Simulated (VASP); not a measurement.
Here is a VASP 6.6.1 calculation.

Contents of INCAR:

```
PREC = Accurate
ENCUT = 520
EDIFF = 1E-6
ISMEAR = 0
SIGMA = 0.1
LREAL = False
LASPH = True
NELM = 80
ALGO = Normal
ISIF = 2
LWAVE = False
LCHARG = False
GGA = PE
NBANDS = 31
```

KPOINTS

```
Automatic mesh
0
Gamma
  10 10 4
```

The input POSCAR:

```
AlGa2Sb3
1.0
    3.5230300024      0.0000000000      0.0000000000
    0.0000000000      3.5230300024      0.0000000000
    0.0000000000      0.0000000000     11.3828053913
Al Ga Sb
1 2 3
Direct
    0.5000000000      0.5000000000      0.0000000000
    0.5000000000      0.5000000000      0.3324789305
    0.5000000000      0.5000000000      0.6675210695
    0.0000000000      0.0000000000      0.8499226118
    0.0000000000      0.0000000000      0.1500773882
    0.0000000000      0.0000000000      0.5000000000
```

Potentials or basis: VASP PAW PBE potentials, release 64 (Al, Ga_d, Sb).

Run with:

```console
$ cat potpaw_PBE.64/Al/POTCAR potpaw_PBE.64/Ga_d/POTCAR potpaw_PBE.64/Sb/POTCAR > POTCAR
$ mpirun -np 1 vasp_std > vasp.out
```

Q: What does it give for the largest force?

A: 0.006 eV/Å.

Q: What does it give for the pressure?

A: 0.0 GPa.

Q: Estimate the band gap on the k mesh.

A: Zero (bands 22 and 23 overlap by 4.08 eV).

Forces on the atoms (eV/Å):
```
Al   0.000  0.000  0.000
Ga   0.000  0.000 -0.001
Ga   0.000  0.000  0.001
Sb   0.000  0.000 -0.006
Sb   0.000  0.000  0.006
Sb   0.000  0.000  0.000
```

Caveat: spin-orbit coupling is left out, which moves the levels of the heavy elements.

Run time: the PBE single point behind this (6 atoms in its input) took 2.8 min of wall time on one MPI rank of Intel Xeon 6975P-C (Granite Rapids). The host was shared with other jobs.
